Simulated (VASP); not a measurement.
PtBr:

```xyz
2
Lattice="0.0000 2.9912 2.9912 2.9912 0.0000 2.9912 2.9912 2.9912 0.0000" Properties=species:S:1:pos:R:3 pbc="T T T"
Pt    0.0000    0.0000    0.0000
Br    2.9912    2.9912    2.9912
```

The cell was generated, and may not be a known phase.

- Program: VASP 6.6.1
- Task: relaxation of cell and atoms
- Functional: PBE
- Potentials or basis: VASP PAW PBE potentials, release 64 (Pt, Br)
- Cutoff: 500 eV
- k mesh: 6 × 6 × 6
- Occupations: gaussian, width 0.1 eV
- Spin: no spin polarisation

At the start: pressure -11.2 GPa; volume 26.76 Å³/atom.

Problem. How do energy, volume and symmetry change on relaxing?

Solution. Over 3 steps the energy falls by 298.6 meV/atom and the volume is 20.43 Å³/atom (-23.7 %); space group Fm-3m (No. 225, to 0.1 Å) before and after.

The path:
| step | energy change (eV) | largest force (eV/Å) | pressure (GPa) | volume (Å³) |
| --- | --- | --- | --- | --- |
| 1 | 0.0000 | 0.0000 | -11.18 | 53.53 |
| 2 | -0.5951 | 0.0000 | 1.23 | 40.32 |
| 3 | -0.5972 | 0.0000 | 0.00 | 40.87 |

Final structure:
```
Pt Br
1.0
     0.00000    2.73389    2.73389
     2.73389    0.00000    2.73389
     2.73389    2.73389    0.00000
Pt Br
1 1
Cartesian
  0.0000 0.0000 0.0000
  2.7339 2.7339 2.7339
```

Caveat: the volume moved by over 15 % at a fixed basis, so the end points are rough; an odd number of electrons without spin polarisation forces a metal; a magnetic or distorted state may lie lower.

The PBE cell relaxation behind this (2 atoms in its input) took 20 s (wall time) on one MPI rank of Intel Xeon 8481C. The command was `mpirun -np 1 vasp_std > vasp.out`. The host was shared with other jobs.
